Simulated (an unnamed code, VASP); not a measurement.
# SiO2: VASP beside the unnamed code

Contents of INCAR:

```
PREC = Accurate ; ENCUT = 520
EDIFF = 1E-6 ; ISMEAR = 0
SIGMA = 0.05 ; LREAL = F
LASPH = T ; NELM = 60
ALGO = Normal ; ISIF = 2
LWAVE = F ; LCHARG = F
NBANDS = 25
```

Contents of KPOINTS:

```
Automatic mesh
0
Gamma
  6 6 10
```

POSCAR

```
SiO2
1.0
    3.8684602539      0.0000000000      0.0000000000
    0.0000000000      3.8684602539      0.0000000000
    0.0000000000      0.0000000000      2.9721380131
Si O
2 4
Direct
    0.5000000000      0.5000000000      0.5000000000
    0.0000000000      0.0000000000      0.0000000000
    0.6944252994      0.6944252994      0.0000000000
    0.1944252994      0.8055747006      0.5000000000
    0.3055747006      0.3055747006      0.0000000000
    0.8055747006      0.1944252994      0.5000000000
```

Input for the unnamed code:

```yaml
crystal:
  lattice:
    - [3.8684602539, 0.0, 0.0]
    - [0.0, 3.8684602539, 0.0]
    - [0.0, 0.0, 2.9721380131]
  atoms:
    - { symbol: Si, position: [0.5, 0.5, 0.5] }
    - { symbol: Si, position: [0.0, 0.0, 0.0] }
    - { symbol: O, position: [0.6944252994, 0.6944252994, 0.0] }
    - { symbol: O, position: [0.1944252994, 0.8055747006, 0.5] }
    - { symbol: O, position: [0.3055747006, 0.3055747006, 0.0] }
    - { symbol: O, position: [0.8055747006, 0.1944252994, 0.5] }
basis:
  ecutwfc: 520.0
kpoints:
  mp_grid: { grid: [6, 6, 10] }
hamiltonian:
  xc: lda
  pseudopotentials: { kind: paw, paw: { folder: soft_1 } }
scf:
  occupations: { method: gaussian, width: 0.05 }
output:
  forces: true
  stress: true
  eigenvalues: true
```

Alike in both runs: task single point; functional LDA; k mesh 6 × 6 × 10; occupations gaussian, width 0.05 eV; no spin polarisation.

|  | VASP | unnamed code |
| --- | --- | --- |
| version | VASP 6.6.1 | unnamed code |
| potentials or method | VASP PAW LDA potentials, release 64 (Si, O), cutoff 520 eV | scalar-relativistic, plane waves, PAW |
| valence electrons in the cell | 32 | 32 |

|  | VASP | unnamed code | unnamed code less VASP |
| --- | --- | --- | --- |
| gap on the k mesh at the Fermi level (eV) | 4.72 | 4.77 | +0.048 |
| least direct gap on the mesh (eV) | 4.72 | 4.77 | +0.048 |
| pressure (GPa) | 12.3 | 11.2 | -1.17 |
| traceless stress, the component that is largest in VASP (GPa) | -50.10 | -49.78 | +0.321 |
| rms of the force components (eV/Å) | 0.316 | 0.338 | +0.0226 |

LDA's correlation is that of Perdew and Zunger in VASP and of Perdew and Wang (1992) in the unnamed code. Atom by atom the forces differ by 0.023 eV/Å (rms over components).

Time and hardware:

|  | VASP | unnamed code |
| --- | --- | --- |
| wall time | not given | 4.4 s |
| run on | 1 core | 2 threads |
| processor | Intel Xeon 6975P-C | Arm Neoverse N1 |
| launch command | `mpirun -np 1 vasp_std > vasp.out` | `dft run input.yaml --threads 2 --pin off --max-ram 4096MiB --backend cpu --events-out ev --progress --plain --runs-dir out` |

Each run was timed once on a host shared with other jobs, which can slow it. A run may also have computed things that aren't shown. The unnamed code was a development build.
